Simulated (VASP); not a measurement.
# BeSe (R3m) in VASP: G0W0 quasiparticle levels with PBE

Aim: the G0W0 quasiparticle levels of BeSe with PBE.

Program: VASP 6.6.1. These are calculated values, not measurements. Logs are shortened: lines on timing, memory, paths and dates and some standing lists are left out, and cuts for length are marked.

## 1. The cell of the first run

The structure is trigonal, space group R3m (No. 160). Conventional cell: a = 3.668 Å, b = 3.668 Å, c = 8.924 Å, α = 90.00°, β = 90.00°, γ = 120.00°. Be (site symmetry 3m) has 4 Se at 2.24 Å within 3.0 Å. Se (site symmetry 3m) has 4 Be at 2.24 Å within 3.0 Å.

## 2. G0W0 quasiparticle levels, PBE

The input, POSCAR:

```
BeSe
1.0
   -0.0117999464      2.5821406042      2.5821406042
    2.5821406042     -0.0117999464      2.5821406042
    2.5821406042      2.5821406042     -0.0117999464
Be Se
1 1
Direct
   -0.0002235970     -0.0002235970     -0.0002235970
    0.2502235970      0.2502235970      0.2502235970
```

The input, INCAR.step1:

```
SYSTEM = BeSe
ALGO = Normal ; EDIFF = 1E-8
ENCUT = 500 ; GGA = PE
ISMEAR = 0 ; LASPH = .TRUE.
LCHARG = .FALSE. ; LREAL = .FALSE.
LWAVE = .TRUE. ; NELM = 100
PREC = Accurate ; SIGMA = 0.01
```

The input, INCAR.step2:

```
SYSTEM = BeSe
ALGO = Exact ; EDIFF = 1E-8
ENCUT = 500 ; GGA = PE
ISMEAR = 0 ; ISTART = 1
LASPH = .TRUE. ; LCHARG = .FALSE.
LOPTICS = .TRUE. ; LREAL = .FALSE.
LWAVE = .TRUE. ; NBANDS = 148
NELM = 1 ; PREC = Accurate
SIGMA = 0.01
```

The input, INCAR.step3:

```
SYSTEM = BeSe
ALGO = EVGW0 ; EDIFF = 1E-8
ENCUT = 500 ; ENCUTGW = 150.0
GGA = PE ; ISMEAR = 0
ISTART = 1 ; LASPH = .TRUE.
LCHARG = .FALSE. ; LREAL = .FALSE.
LWAVE = .FALSE. ; NBANDS = 148
NBANDSGW = 12 ; NELMGW = 1
NOMEGA = 96 ; OMEGAMAX = 20
PREC = Accurate ; PRECFOCK = Fast
SIGMA = 0.01
```

The input, KPOINTS:

```
k-points
0
G
  6 6 6
  0 0 0
```

Potentials or basis: VASP PAW PBE potentials, release 64 (Be_GW, Se_GW).

Started as:

```sh
> cat potpaw_PBE.64/Be_GW/POTCAR potpaw_PBE.64/Se_GW/POTCAR > POTCAR
> cp INCAR.step1 INCAR
> mpirun -np 1 vasp_std > vasp.out
> cp INCAR.step2 INCAR
> mpirun -np 1 vasp_std > vasp.out
> cp INCAR.step3 INCAR
> mpirun -np 1 vasp_std > vasp.out
```

OUTCAR:

```text
SYSTEM = BeSe
   EDIFF = 1E-8
   ENCUT = 500
   ENCUTGW = 150.0
   GGA = PE
   ISMEAR = 0
   ISTART = 1
   LASPH = .TRUE.
   LREAL = .FALSE.
   NELMGW = 1
   PREC = Accurate
   PRECFOCK = Fast

 ion  position               nearest neighbor table
   1  1.000  1.000  1.000-   2 2.24   2 2.24   2 2.24   2 2.24
   2  0.250  0.250  0.250-   1 2.24   1 2.24   1 2.24   1 2.24

  LATTYP: Found a trigonal (rhomboedric) cell.
 ALAT       =     3.6517173273
 COS(alpha) =     0.4954249958

  Lattice vectors:

 A1 = (  -0.0117999464,   2.5821406042,   2.5821406042)
 A2 = (   2.5821406042,  -0.0117999464,   2.5821406042)
 A3 = (   2.5821406042,   2.5821406042,  -0.0117999464)

Analysis of symmetry for initial positions (statically):
=====================================================================
 Subroutine PRICEL returns:
 Original cell was already a primitive cell.

 Routine SETGRP: Setting up the symmetry group for a
 trigonal (rhombohedral) supercell.

 Subroutine GETGRP returns: Found  6 space group operations
 (whereof  6 operations were pure point group operations)
 out of a pool of 12 trial point group operations.

The static configuration has the point symmetry C_3v.

Analysis of symmetry for dynamics (positions and initial velocities):
=====================================================================
 Subroutine PRICEL returns:
 Original cell was already a primitive cell.

 Routine SETGRP: Setting up the symmetry group for a
 trigonal (rhombohedral) supercell.

 Subroutine GETGRP returns: Found  6 space group operations
 (whereof  6 operations were pure point group operations)
 out of a pool of 12 trial point group operations.

The dynamic configuration has the point symmetry C_3v.

 Subroutine INISYM returns: Found  6 space group operations
 (whereof  6 operations are pure point group operations),
 and found     1 'primitive' translations

----------------------------------------------------------------------------------------

                                     Primitive cell

  volume of cell :      34.6686

  direct lattice vectors                    reciprocal lattice vectors
    -0.011799946  2.582140604  2.582140604    -0.192315481  0.193198365  0.193198365
     2.582140604 -0.011799946  2.582140604     0.193198365 -0.192315481  0.193198365
     2.582140604  2.582140604 -0.011799946     0.193198365  0.193198365 -0.192315481

  length of vectors
     3.651717327  3.651717327  3.651717327     0.334120429  0.334120429  0.334120429

  position of ions in fractional coordinates (direct lattice)
     0.999776403  0.999776403  0.999776403
     0.250223597  0.250223597  0.250223597

  ion indices of the primitive-cell ions
   primitive index   ion index
                 1           1
                 2           2

----------------------------------------------------------------------------------------

 KPOINTS: k-points

Automatic generation of k-mesh.
 Grid dimensions read from file:
 generate k-points for:    6    6    6

 Generating k-lattice:

  Cartesian coordinates                     Fractional coordinates (reciprocal lattice)
    -0.032052580  0.032199728  0.032199728     0.166666667  0.000000000  0.000000000
     0.032199728 -0.032052580  0.032199728     0.000000000  0.166666667  0.000000000
     0.032199728  0.032199728 -0.032052580     0.000000000  0.000000000  0.166666667

  Length of vectors
     0.055686738  0.055686738  0.055686738

  Shift w.r.t. Gamma in fractional coordinates (k-lattice)
     0.000000000  0.000000000  0.000000000

 Subroutine IBZKPT returns following result:
 ===========================================

 Found     32 irreducible k-points:

 Following reciprocal coordinates:
            Coordinates               Weight
  0.000000  0.000000  0.000000      1.000000
  0.166667  0.000000  0.000000      6.000000
  0.333333  0.000000  0.000000      6.000000
  0.500000  0.000000  0.000000      3.000000
  0.166667  0.166667  0.000000      6.000000
  0.333333  0.166667  0.000000     12.000000
[... 16 lines left out ...]
  0.500000  0.500000  0.166667      6.000000
 -0.333333  0.500000  0.166667     12.000000
 [... further k-points ...]
   k-points           NKPTS =     32   k-points in BZ     NKDIM =    216   number of bands    NBANDS=    148
   number of dos      NEDOS =    301   number of ions     NIONS =      2
   total plane-waves  NPLWV =  21952
   dimension x,y,z NGX =    28 NGY =   28 NGZ =   28
   dimension x,y,z NGXF=    56 NGYF=   56 NGZF=   56
   ions per type =               1   1
   NGX,Y,Z   is equivalent  to a cutoff of  12.75, 12.75, 12.75 a.u.
   NGXF,Y,Z  is equivalent  to a cutoff of  25.49, 25.49, 25.49 a.u.
 SYSTEM =  BeSe
   PREC   = accura    normal or accurate (medium, high low for compatibility)
   ISTART =      1    job   : 0-new  1-cont  2-samecut
   ICHARG =      0    charge: 1-file 2-atom 10-const
   ISPIN  =      1    spin polarized calculation?
   LNONCOLLINEAR =      F non collinear calculations
   LSORBIT =      F    spin-orbit coupling
   LASPH  =      T    aspherical Exc in radial PAW
   ENCUT  =  500.0 eV  36.75 Ry    6.06 a.u.   6.66  6.66  6.66*2*pi/ulx,y,z
   NELM   =     60;   NELMIN=  2; NELMDL=  0     # of ELM steps
   EDIFF  = 0.1E-07   stopping-criterion for ELM
   LREAL  =      F    real-space projection
   EDIFFG = 0.1E-06   stopping-criterion for IOM
   NSW    =      0    number of steps for IOM
   IBRION =     -1    ionic relax: 0-MD 1-quasi-New 2-CG
   NFREE  =      0    steps in history (QN), initial steepest desc. (CG)
   ISIF   =      0    stress and relaxation
   ISYM   =      3    0-nonsym 1-usesym 2-fastsym
   POTIM  = 0.5000    time-step for ionic-motion
   TEBEG  =    0.0;   TEEND  =   0.0 temperature during run
   PSTRESS=    0.0 pullay stress
   NELECT =       8.0000    total number of electrons
   NUPDOWN=      -1.0000    fix difference up-down
   EMIN   =  10.00;   EMAX   =-10.00  energy-range for DOS
   EFERMI =   0.00;   METHOD = LEGACY
   ISMEAR =     0;   SIGMA  =   0.01  broadening in eV -4-tet -1-fermi 0-gaus
   EFERMI_NEDOS =   21; number of points for ismear=-14 and -15
   IALGO  =     38    algorithm
   IMIX   =      4    mixing-type and parameters
     AMIX     =   0.40;   BMIX     =  1.00
     AMIX_MAG =   1.60;   BMIX_MAG =  1.00
  volume/ion in A,a.u.               =      17.33       116.98
  Fermi-wavevector in a.u.,A,eV,Ry     =   1.004136  1.897542 13.718615  1.008290
  Thomas-Fermi vector in A             =   2.136733
   LORBIT       =      0    0 simple, 1 ext, 2 COOP (PROOUT), +10 PAW based schemes
   GGA     = PE    functional components
   LHFCALC =     T    Hartree Fock is set to
   PRECFOCK=fast      Normal, Fast or Accurate (Low or Medium for compatibility)
   ENCUT4O =  -1.0   cutoff for four orbital integrals eV
   NKREDX  =     1    reduce k-point grid by
   NKREDY  =     1    reduce k-point grid by
   NKREDZ  =     1    reduce k-point grid by
   AEXX    =    1.0000 exact exchange contribution
   HFSCREEN=    0.0000 screening length (either q_TF or 0.3 A-1)
   HFSCREENC=   0.0000 screening length for correlation (either q_TF or 0.3 A-1)
   ENCUTFOCK=  -1.0 apply spherical cutoff to Coloumb kernel
   IVDW    =     0    specifies the selected vdW correction
   LEPSILON=     F    determine dielectric tensor
   LRPA    =     F    only Hartree local field effects (RPA)
   LRPAFORCE           =     F    calculate RPA forces
   ENCUTGW             = 150.0    cutoff for response function in eV
   ENCUTGWSOFT         = 120.0    soft cutoff for Coulomb kernel in GW response function in eV
   ENCUTLF             =  -1.0    cutoff for local field effects
   NELMGW              =     1    number of iterations in solving QP/BSE equation
   NELMHF              =     1    number of iterations in the inner HF iteration
   NKREDLFX            =     1    NKREDLFY  =   1   NKREDLFZ  =   1
 non-spin polarized calculation
 Gauss-broadening in eV      SIGMA  =   0.01
  energy-cutoff  :      500.00
  volume of cell :       34.67
 maximum number of plane-waves:       897
 NGX is ok and might be reduce to    28
  NGX = 16; NGY = 16; NGZ = 16
   NGX = 13   NGY = 13   NGZ = 13
 maximum number of plane-waves:       153

 QP shifts <psi_nk| G(iteration)W_0 |psi_nk>: iteration 1
 for sc-GW calculations column KS-energies equals QP-energies in previous step
 and V_xc(KS)=  KS-energies - (<T + V_ion + V_H > + <T+V_H+V_ion>^1  + <V_x>^1)

 k-point   1 :       0.0000    0.0000    0.0000
  band No.  KS-energies  QP-energies   sigma(KS)   V_xc(KS)     V^pw_x(r,r')   Z            occupation Imag(sigma)

      1     -10.8298     -11.8426     -13.5506     -12.1886     -20.0587       0.7436       2.0000       1.2977
      2       2.8384       1.8955     -13.6723     -12.4821     -14.8668       0.7922       2.0000       0.0267
      3       2.8384       1.8955     -13.6723     -12.4821     -14.8668       0.7922       2.0000       0.0267
      4       2.8855       1.9446     -13.6924     -12.5042     -14.8855       0.7919       2.0000       0.0263
      5       7.0558       7.5335      -9.3679      -9.9666      -5.1977       0.7979       0.0000      -0.0583
      6       7.8371       8.3077      -9.1846      -9.7802      -4.9088       0.7902       0.0000      -0.0607
      7       7.8371       8.3077      -9.1846      -9.7802      -4.9088       0.7902       0.0000      -0.0607
      8       7.9229       8.3985      -9.1950      -9.7972      -4.8982       0.7898       0.0000      -0.0612
      9      14.7749      14.7667      -8.2653      -8.2543      -2.3838       0.7451       0.0000      -0.2582
     10      15.3193      15.6359      -9.5563      -9.9647      -4.2442       0.7752       0.0000      -0.2307
     11      15.3193      15.6359      -9.5563      -9.9647      -4.2442       0.7752       0.0000      -0.2307
     12      17.3389      17.3540      -8.0406      -8.0598      -2.1364       0.7831       0.0000      -0.5383

 k-point   2 :       0.1667    0.0000    0.0000
  band No.  KS-energies  QP-energies   sigma(KS)   V_xc(KS)     V^pw_x(r,r')   Z            occupation Imag(sigma)

      1     -10.5704     -11.5233     -13.5957     -12.2852     -20.0370       0.7271       2.0000       1.2454
      2       0.8619      -0.1558     -12.8609     -11.5487     -14.5352       0.7756       2.0000       0.0379
      3       2.5101       1.5570     -13.4978     -12.2916     -14.7585       0.7902       2.0000       0.0276
      4       2.5449       1.5927     -13.5139     -12.3086     -14.7751       0.7900       2.0000       0.0275
      5       7.3447       7.7865      -9.2267      -9.7820      -5.0485       0.7955       0.0000      -0.0585
      6       8.3782       8.8588      -9.3316      -9.9428      -4.9192       0.7862       0.0000      -0.0651
      7       8.4457       8.9292      -9.3330      -9.9487      -4.9031       0.7854       0.0000      -0.0656
      8       9.5921      10.0804     -10.0268     -10.6555      -5.3933       0.7767       0.0000      -0.0768
      9      14.1290      14.3598      -8.9485      -9.2472      -3.7952       0.7728       0.0000      -0.1844
     10      14.1799      14.4111      -8.9631      -9.2622      -3.8038       0.7729       0.0000      -0.1871
     11      14.9964      15.0284      -8.0062      -8.0487      -2.1883       0.7520       0.0000      -0.2726
     12      17.0574      17.0581      -8.1541      -8.1550      -2.2091       0.7697       0.0000      -0.4654
[... 324 lines left out ...]
      1      -9.2104      -9.9908     -14.0540     -12.9783     -20.0626       0.7254       2.0000       0.9973
      2      -1.8261      -3.0021     -12.4913     -10.8954     -15.3113       0.7369       2.0000       0.0839
      3      -0.2543      -1.3489     -12.4996     -11.0674     -14.5884       0.7642       2.0000       0.0514
      4       0.5378      -0.5228     -12.8867     -11.5130     -14.7462       0.7721       2.0000       0.0421
      5       6.3385       6.5712      -8.5333      -8.8223      -4.6191       0.8051       0.0000      -0.0542
      6       8.3855       8.6789      -9.0677      -9.4376      -4.7735       0.7932       0.0000      -0.0642
      7      12.4284      12.9171      -9.8497     -10.5074      -4.3111       0.7431       0.0000      -0.1455
      8      12.6733      13.1722      -9.8265     -10.4998      -4.2103       0.7411       0.0000      -0.1549
      9      15.8805      16.2342      -9.8552     -10.3331      -3.6852       0.7402       0.0000      -0.3680
     10      17.5397      17.9514      -9.6632     -10.2126      -3.1988       0.7493       0.0000      -0.5333
     11      17.6417      17.9136      -9.6400      -9.9955      -3.6501       0.7649       0.0000      -0.4602
     12      20.3361      20.5905      -9.9456     -10.2713      -3.5503       0.7811       0.0000      -0.8144

 k-point  24 :      -0.3333    0.5000    0.1667
  band No.  KS-energies  QP-energies   sigma(KS)   V_xc(KS)     V^pw_x(r,r')   Z            occupation Imag(sigma)

      1      -9.0629      -9.8250     -14.1364     -13.0861     -20.0908       0.7256       2.0000       0.9680
      2      -1.7481      -2.9356     -12.5241     -10.9136     -15.3385       0.7374       2.0000       0.0824
      3      -0.4879      -1.6025     -12.5362     -11.0710     -14.7328       0.7607       2.0000       0.0552
      4      -0.2201      -1.2938     -12.3442     -10.9421     -14.3641       0.7658       2.0000       0.0497
      5       7.4537       7.7166      -8.8541      -9.1828      -4.7287       0.7996       0.0000      -0.0597
      6       8.7722       9.0881      -9.1353      -9.5351      -4.7493       0.7901       0.0000      -0.0668
      7      11.6716      12.1332      -9.4238     -10.0370      -4.0623       0.7528       0.0000      -0.1230
      8      12.3839      12.8479      -9.8326     -10.4554      -4.3755       0.7450       0.0000      -0.1351
      9      16.1247      16.4555     -10.2505     -10.7002      -3.9601       0.7356       0.0000      -0.4162
     10      16.3762      16.8179      -9.7049     -10.2961      -3.5193       0.7471       0.0000      -0.3886
     11      18.7264      19.1086      -9.5893     -10.0892      -3.3191       0.7645       0.0000      -0.5439
     12      19.5929      19.8036      -9.4019      -9.6698      -3.1053       0.7866       0.0000      -0.7665

 [... further k-points ...]
```

Wall time 22 min (1 thread of Intel Xeon Platinum 8259CL at 2.50GHz (Skylake/Cascade Lake), shared host); peak memory 0.88 GiB.

Results:

| Property | Result |
| --- | --- |
| Quasiparticle gap | 3.76 eV |
| Least direct quasiparticle gap | 5.59 eV |
| Band gap of the starting levels on the mesh | 2.63 eV |
| Least direct gap of the starting levels on the mesh | 4.17 eV |

Caveat: bands, screening cutoff and mesh are small and nothing is extrapolated, so the quasiparticle values aren't converged.
